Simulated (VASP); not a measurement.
The system is B3Pd.

```xyz
4
Lattice="3.4760 0.0000 0.0000 -1.7380 3.0103 0.0000 0.0000 0.0000 3.8491" Properties=species:S:1:pos:R:3 pbc="T T T"
B     0.0000    2.0069    1.9246
B     1.7380    1.0034    1.9246
B     0.0000    0.0000    0.0000
Pd    0.0000    0.0000    1.9246
```

The cell was generated, and may not be a known phase.

| Property | Result |
| --- | --- |
| Program | VASP 6.6.1 |
| Task | relaxation of cell and atoms |
| Functional | PBE |
| Potentials or basis | VASP PAW PBE potentials, release 64 (B, Pd) |
| Cutoff | 500 eV |
| k mesh | 6 × 6 × 5 |
| Occupations | gaussian, width 0.2 eV |
| Spin | no spin polarisation |

At the start: pressure 51.0 GPa; volume 10.07 Å³/atom.

Where does the relaxation end?

Over 6 steps the energy falls by 305.2 meV/atom and the volume is 12.36 Å³/atom (+22.7 %); space group P6/mmm (No. 191, to 0.1 Å) before and after.

Step by step:
```
step  energy change (eV)  largest force (eV/Å)  pressure (GPa)  volume (Å³)
   1              0.0000                0.0000           50.98        40.28
   2             -0.2533                0.0000          -18.84        61.98
   3             -1.2073                0.0000           -1.09        49.77
   4             -1.2087                0.0000           -0.21        49.48
   5             -1.2087                0.0000            0.41        49.28
   6             -1.2208                0.0000            0.30        49.42
```

Final structure:
```yaml
crystal:
  lattice:
    - [3.70434, 0.00000, 0.00000]
    - [-1.85217, 3.20805, 0.00000]
    - [0.00000, 0.00000, 4.15881]
  atoms:
    - { symbol: B, position: [0.33333, 0.66667, 0.50000] }
    - { symbol: B, position: [0.66667, 0.33333, 0.50000] }
    - { symbol: B, position: [0.00000, 0.00000, 0.00000] }
    - { symbol: Pd, position: [0.00000, 0.00000, 0.50000] }
```

Caveat: the volume moved by over 15 % at a fixed basis, so the end points are rough; an odd number of electrons without spin polarisation forces a metal; a magnetic or distorted state may lie lower.

The PBE cell relaxation behind this (4 atoms in its input) took 1.9 min on one MPI rank of Intel Xeon 8259CL. Launch command: `mpirun -np 1 vasp_std > vasp.out`. The host was shared with other jobs.
